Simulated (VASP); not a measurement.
A run of VASP 6.6.1 is set up as follows.

INCAR

```
SYSTEM = Na3ScTlP3
PREC = Accurate
ENCUT = 500
EDIFF = 1E-6
ISMEAR = 0
SIGMA = 0.2
LREAL = .False.
LASPH = .True.
NELM = 120
ALGO = Normal
ISIF = 2
LWAVE = .False.
LCHARG = .False.
GGA = PE
NBANDS = 40
GGA_COMPAT = .False.
```

The input KPOINTS:

```
regular mesh
0
Gamma
  3 3 3
  0 0 0
```

The input POSCAR:

```
Na3ScTlP3
1.0
    5.6558533009      0.0000000000      0.0000000000
    0.0000000000      5.6558533009      0.0000000000
    0.0000000000      0.0000000000      5.6558533009
Na Sc Tl P
3 1 1 3
Direct
    0.5000000000      0.0000000000      0.0000000000
    0.0000000000      0.5000000000      0.0000000000
    0.0000000000      0.0000000000      0.5000000000
    0.5000000000      0.5000000000      0.5000000000
    0.0000000000      0.0000000000      0.0000000000
    0.0000000000      0.5000000000      0.5000000000
    0.5000000000      0.0000000000      0.5000000000
    0.5000000000      0.5000000000      0.0000000000
```

Potentials or basis: VASP PAW PBE potentials, release 64 (Na_pv, Sc_sv, Tl_d, P).

Run with:

```bash
$ cat potpaw_PBE.64/Na_pv/POTCAR potpaw_PBE.64/Sc_sv/POTCAR potpaw_PBE.64/Tl_d/POTCAR potpaw_PBE.64/P/POTCAR > POTCAR
$ mpirun -np 1 vasp_std > vasp.out
```

Question: Estimate the pressure.

Answer: 0.4 GPa.

Question: Estimate the band gap on the k mesh.

Answer: Zero (bands 30 and 31 overlap by 0.03 eV).

Caveat: the k points lie up to 0.37 Å⁻¹ apart; spin-orbit coupling is left out, which moves the levels of the heavy elements.

Cost: the PBE single point behind this (8 atoms in its input) took 38 s of wall time on one MPI rank of Intel Xeon 8481C. The host was shared with other jobs, which can slow a run.
